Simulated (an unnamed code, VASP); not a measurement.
# Two plane-wave programs on NaCl

```xyz
2
Lattice="0.0000 2.7185 3.0583 2.7185 0.0000 3.0583 2.7185 2.7185 0.0000" Properties=species:S:1:pos:R:3 pbc="T T T"
Na    0.0000    0.0000    0.0000
Cl    2.7185    2.7185    3.0583
```

Change from the starting cell: strain -0.040 along x and y, +0.080 along z, atoms carried along.

Alike in both runs: task single point; functional PBEsol; k mesh 8 × 8 × 8; occupations gaussian, width 0.05 eV; no spin polarisation.

```csv
,VASP,unnamed code
version,VASP 6.6.1,unnamed code
potentials or method,"VASP PAW PBE potentials, release 64 (Na_pv, Cl)","scalar-relativistic, plane waves, PAW"
plane-wave cutoff (eV),520,420
valence electrons in the cell,14,16
```

VASP gave:

| Quantity | Value |
| --- | --- |
| gap on the k mesh at the Fermi level (eV) | 4.90 |
| least direct gap on the mesh (eV) | 4.90 |
| pressure (GPa) | 0.1 |
| traceless stress, the component that is largest in VASP (GPa) | -2.50 |

Task: What did the unnamed code give for the same quantities?

Result: gap on the k mesh at the Fermi level (eV): 4.90; least direct gap on the mesh (eV): 4.90; pressure (GPa): 0.1; traceless stress, the component that is largest in VASP (GPa): -2.45.

VASP's potentials were made for PBE, not for PBEsol. VASP's potentials hold 14 valence electrons a cell and the unnamed code's 16, so a difference there can come from the potentials and not from the codes.

How long it took:

|  | VASP | unnamed code |
| --- | --- | --- |
| wall time | not given | 2.2 s |
| run on | 1 core | 1 thread |
| processor | AMD EPYC 9R45 (Zen 5) | not recorded |
| launch command | `mpirun -np 1 vasp_std > vasp.out` | `dft run input.yaml --threads 1 --pin off --max-ram 1228MiB --backend cpu --events-out ev --progress --plain --runs-dir out` |

Each time is that of a single run on a shared host, so it is rough. A run may also have computed things that aren't shown. The unnamed code was a development build.
